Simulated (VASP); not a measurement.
Wanted: the native input for a VASP 6.6.1 run.

- Task: single point
- Functional: PBE
- Potentials or basis: VASP PAW PBE potentials, release 64 (O, H, Ca_sv)
- Cutoff: 600 eV
- k mesh: 8 × 8 × 7
- Occupations: fermi-dirac, width 0.1 eV
- Spin: no spin polarisation
- Dipole correction: no
- Further INCAR settings: ALGO = Normal; EDIFF = 1e-06; NBANDS = 26

The structure of CaHO lies in POSCAR:

```
CaHO
1.0
    4.1849890000      0.0000000000      0.0000000000
    0.0000000000      4.1849890000      0.0000000000
    0.0000000000      0.0000000000      5.1149870000
O H Ca
2 2 2
Direct
    0.0000000000      0.5000000000      0.1941000000
    0.5000000000      0.0000000000      0.8059000000
    0.0000000000      0.5000000000      0.4072000000
    0.5000000000      0.0000000000      0.5928000000
    0.0000000000      0.0000000000      0.0000000000
    0.5000000000      0.5000000000      0.0000000000
```

The input as run:

INCAR

```
  ALGO = Normal
  EDIFF = 1E-6
  ENCUT = 600
  GGA = PE
  GGA_COMPAT = F
  ISIF = 2
  ISMEAR = -1
  LASPH = T
  LCHARG = T
  LELF = T
  LREAL = F
  LVHAR = T
  LWAVE = F
  NBANDS = 26
  NELM = 120
  PREC = Accurate
  SIGMA = 0.1
```

KPOINTS

```
k-points
0
Gamma
  8 8 7
```

Potentials or basis: VASP PAW PBE potentials, release 64 (O, H, Ca_sv).

Command:

```console
$ cat potpaw_PBE.64/O/POTCAR potpaw_PBE.64/H/POTCAR potpaw_PBE.64/Ca_sv/POTCAR > POTCAR
$ mpirun -np 1 vasp_std > vasp.out
```

Results of the run:

```yaml
Pressure: 5.3 GPa
Largest_force: 1.706 eV/Å
Band_gap_on_the_k_mesh: zero (bands 17 and 18 overlap by 0.95 eV)
```

Caveat: the stress differs along the axes, from -11 to 14 GPa; forces of over 1 eV/Å act on the atoms, so gaps and moduli don't describe the material at rest.

Wall time 3.8 min on 1 thread of Intel Xeon 8481C (shared host), peak memory 0.32 GiB.
